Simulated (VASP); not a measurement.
# TiSe (C2/m) in VASP: single point with PBE

Aim: the single point of TiSe with PBE.

Everything below comes from runs of VASP 6.6.1. Logs are shortened: lines on timing, memory, paths and dates and some standing lists are left out, and cuts for length are marked.

### 1 The cell of the first run

The structure is monoclinic, space group C2/m (No. 12). The conventional cell has a = 8.112 Å, b = 3.556 Å, c = 6.080 Å, α = 90.00°, β = 106.03°, γ = 90.00°. Within 3.1 Å of Se (site symmetry m) lie 3 Ti at 2.36 to 2.42 Å. Within 3.2 Å of Ti (site symmetry 2/m) lie 4 Se at 2.42 Å. Ti (site symmetry 2/m) has 2 Se at 2.36 Å within 3.1 Å.

### 2 Single point, PBE

POSCAR reads:

```
TiSe
1.0
    0.0000000000      3.5563830000      0.0000000000
    4.0559070000     -1.7781910000      0.0000000000
    1.6788590000      0.0000000000     -5.8433410000
Se Ti
2 2
Direct
    0.1620000000      0.3240000000      0.2680000000
    0.8380000000      0.6760000000      0.7320000000
    0.5000000000      0.0000000000      0.5000000000
    0.0000000000      0.0000000000      0.0000000000
```

INCAR.step1 reads:

```
ALGO = Normal
EDIFF = 1E-6
ENCUT = 400
GGA = PE
GGA_COMPAT = False
ISIF = 2
ISMEAR = -1
LASPH = True
LCHARG = True
LMAXMIX = 4
LORBIT = 11
LREAL = False
LWAVE = False
NBANDS = 26
NEDOS = 2001
NELM = 120
PREC = Accurate
SIGMA = 0.1
```

KPOINTS.step1 reads:

```
k-points
0
Gamma
  9 9 5
```

INCAR.step2 reads:

```
ALGO = Normal
EDIFF = 1E-6
ENCUT = 400
GGA = PE
GGA_COMPAT = False
ICHARG = 11
ISIF = 2
ISMEAR = -5
LASPH = True
LCHARG = False
LMAXMIX = 4
LORBIT = 10
LREAL = False
LWAVE = False
NBANDS = 26
NEDOS = 1001
NELM = 120
PREC = Accurate
SIGMA = 0.1
```

KPOINTS.step2 reads:

```
k-points
0
Gamma
  14 14 8
```

Potentials or basis: VASP PAW PBE potentials, release 64 (Se, Ti_sv).

Started as:

```bash
> cat potpaw_PBE.64/Se/POTCAR potpaw_PBE.64/Ti_sv/POTCAR > POTCAR
> cp INCAR.step1 INCAR
> cp KPOINTS.step1 KPOINTS
> mpirun -np 1 vasp_std > vasp.out
> cp INCAR.step2 INCAR
> cp KPOINTS.step2 KPOINTS
> mpirun -np 1 vasp_std > vasp.out
```

OUTCAR:

```text
EDIFF = 1E-6
   ENCUT = 400
   GGA = PE
   ICHARG = 11
   ISIF = 2
   ISMEAR = -5
   LASPH = True
   LORBIT = 10
   LREAL = False
   NELM = 120
   PREC = Accurate

 ion  position               nearest neighbor table
   1  0.162  0.324  0.268-   4 2.36   3 2.42   3 2.42
   2  0.838  0.676  0.732-   4 2.36   3 2.42   3 2.42
   3  0.500  0.000  0.500-   1 2.42   2 2.42   1 2.42   2 2.42
   4  0.000  0.000  0.000-   1 2.36   2 2.36

  LATTYP: Found a base centered monoclinic cell.
 ALAT       =     8.1118140000
 B/A-ratio  =     0.4384201857
 C/A-ratio  =     0.7494916632
 COS(beta)  =    -0.2761400714

  Lattice vectors:

 A1 = (  -4.0559070000,  -1.7781920000,   0.0000000000)
 A2 = (  -4.0559070000,   1.7781910000,   0.0000000000)
 A3 = (   1.6788590000,   0.0000000000,  -5.8433410000)

Analysis of symmetry for initial positions (statically):
=====================================================================
 Subroutine PRICEL returns:
 Original cell was already a primitive cell.

 Routine SETGRP: Setting up the symmetry group for a
 base centered monoclinic supercell.

 Subroutine GETGRP returns: Found  4 space group operations
 (whereof  4 operations were pure point group operations)
 out of a pool of  4 trial point group operations.

The static configuration has the point symmetry C_2h.

Analysis of symmetry for dynamics (positions and initial velocities):
=====================================================================
 Subroutine PRICEL returns:
 Original cell was already a primitive cell.

 Routine SETGRP: Setting up the symmetry group for a
 base centered monoclinic supercell.

 Subroutine GETGRP returns: Found  4 space group operations
 (whereof  4 operations were pure point group operations)
 out of a pool of  4 trial point group operations.

The dynamic configuration has the point symmetry C_2h.

 Subroutine INISYM returns: Found  4 space group operations
 (whereof  4 operations are pure point group operations),
 and found     1 'primitive' translations

----------------------------------------------------------------------------------------

                                     Primitive cell
[... 99 lines left out ...]
   EDIFFG = 0.1E-04   stopping-criterion for IOM
   NSW    =      0    number of steps for IOM
   IBRION =     -1    ionic relax: 0-MD 1-quasi-New 2-CG
   NFREE  =      0    steps in history (QN), initial steepest desc. (CG)
   ISIF   =      2    stress and relaxation
   ISYM   =      2    0-nonsym 1-usesym 2-fastsym
   POTIM  = 0.5000    time-step for ionic-motion
   TEBEG  =    0.0;   TEEND  =   0.0 temperature during run
   PSTRESS=    0.0 pullay stress
   NELECT =      36.0000    total number of electrons
   NUPDOWN=      -1.0000    fix difference up-down
   EMIN   =  10.00;   EMAX   =-10.00  energy-range for DOS
   EFERMI =   0.00;   METHOD = LEGACY
   ISMEAR =    -5;   SIGMA  =   0.10  broadening in eV -4-tet -1-fermi 0-gaus
   EFERMI_NEDOS =   21; number of points for ismear=-14 and -15
   IALGO  =     38    algorithm
   IMIX   =      4    mixing-type and parameters
     AMIX     =   0.40;   BMIX     =  1.00
     AMIX_MAG =   1.60;   BMIX_MAG =  1.00
  volume/ion in A,a.u.               =      21.07       142.20
  Fermi-wavevector in a.u.,A,eV,Ry     =   1.232886  2.329818 20.680978  1.520009
  Thomas-Fermi vector in A             =   2.367639
   LORBIT       =     10    0 simple, 1 ext, 2 COOP (PROOUT), +10 PAW based schemes
   GGA     = PE    functional components
   LHFCALC =     F    Hartree Fock is set to
   AEXX    =    0.0000 exact exchange contribution
   IVDW    =     0    specifies the selected vdW correction
   LEPSILON=     F    determine dielectric tensor
   LRPA    =     F    only Hartree local field effects (RPA)
 non-spin polarized calculation
 Fermi weights with tetrahedron method with Bloechl corrections
  energy-cutoff  :      400.00
  volume of cell :       84.29
 maximum number of plane-waves:      1548

 number of electron      36.0000014 magnetization

 Free energy of the ion-electron system (eV)
  ---------------------------------------------------
  ext. energy  EPLUGINS =         0.00000000
  ---------------------------------------------------
  free energy    TOTEN  =       -23.65966049 eV

  energy without entropy =      -23.65966049  energy(sigma->0) =      -23.65966049

 E-fermi :   6.5287     XC(G=0): -10.2061

 val. band max:        6.5656539997   @ k =   0.1429   0.2143   0.3750
 cond. band min:       6.4807563782   @ k =  -0.2143   0.0714   0.2500
 fundamental gap:     -0.0848976216
 Fermi energy:         6.5286966466

 k-point     1 :       0.0000    0.0000    0.0000
  band No.  band energies     occupation
      1     -51.1260      2.00000
      2     -51.0412      2.00000
      3     -27.5886      2.00000
      4     -27.4220      2.00000
      5     -27.4041      2.00000
      6     -27.3723      2.00000
[... 685 lines left out ...]
     25       8.3577      0.00000
     26       9.6046      0.00000

 [... further k-points ...]

------------------------ aborting loop because EDIFF is reached ----------------------------------------

  FORCE on cell =-STRESS in cart. coord.  units (eV):
  Direction    XX          YY          ZZ          XY          YZ          ZX
  --------------------------------------------------------------------------------------
  -------------------------------------------------------------------------------------
  Total        2.6164166      1.2969902      3.9371072      0.0000003      0.0000001     -0.2549657
  in kB       49.7347257     24.6541211     74.8393617      0.0000060      0.0000021     -4.8465705
  external PRESSURE =      49.7427362 kB  Pullay stress =       0.0000000 kB

 VOLUME and BASIS-vectors are now :
 -----------------------------------------------------------------------------
  energy-cutoff  :      400.00
  volume of cell :       84.29
      direct lattice vectors                 reciprocal lattice vectors
     0.000000000  3.556383000  0.000000000     0.123276954  0.281184563  0.035418885
     4.055907000 -1.778191000  0.000000000     0.246553977  0.000000000  0.070837790
     1.678859000  0.000000000 -5.843341000     0.000000000  0.000000000 -0.171134972

 POSITION                                       TOTAL-FORCE (eV/Angst)
 -----------------------------------------------------------------------------------
      1.76405      0.00000     -1.56602         3.071691      0.000000      0.743532
      3.97072      1.77819     -4.27733        -3.071691     -0.000000     -0.743532
      0.83943      1.77819     -2.92167         0.000000     -0.000000     -0.000000
      0.00000      0.00000      0.00000         0.000000      0.000000     -0.000000
 -----------------------------------------------------------------------------------
    total drift:                               -0.000000     -0.000000      0.000000

  FREE ENERGIE OF THE ION-ELECTRON SYSTEM (eV)
  ---------------------------------------------------
  free  energy   TOTEN  =       -23.6596604887 eV

  energy  without entropy=      -23.6596604887  energy(sigma->0) =      -23.65966049

 total charge

# of ion       s       p       d       tot
------------------------------------------
    1        1.454   2.475   0.064   3.993
    2        1.454   2.475   0.064   3.993
    3        2.165   6.129   2.007  10.301
    4        2.153   6.077   1.949  10.179
--------------------------------------------------
tot          7.226  17.156   4.084  28.466
```

Wall time 10 min (1 thread of Oxide Virtual Turin-like, shared host); peak memory 0.57 GiB.

What came out:

| Property | Result |
| --- | --- |
| Valence electrons inside the program's atomic spheres | Se 3.99; Ti 10.30, 10.18 |

Levels at points of the mesh, in eV from the Fermi level:
```csv
k point,band 14,band 15,band 16,band 17,band 18,band 19,band 20,band 21,band 22,band 23
"(0.00, 0.00, 0.00)",-2.95,-1.69,-1.55,-1.44,-0.54,-0.32,-0.13,0.33,0.37,1.25
"(0.50, 0.00, 0.00)",-4.22,-4.08,-3.52,-0.55,-0.34,0.21,0.33,0.80,0.89,1.06
"(0.00, 0.50, 0.00)",-3.80,-3.77,-2.37,-1.43,0.12,0.19,0.48,0.64,0.73,0.87
"(0.00, 0.00, 0.50)",-3.87,-3.71,-2.51,-1.32,-0.39,-0.13,0.11,0.30,0.58,1.40
"(0.50, 0.00, 0.50)",-3.91,-3.67,-2.86,-1.34,-0.30,0.11,0.58,0.84,0.98,1.14
"(0.00, 0.50, 0.50)",-3.82,-2.64,-2.39,-0.70,-0.22,0.29,0.56,0.73,0.73,1.25
```
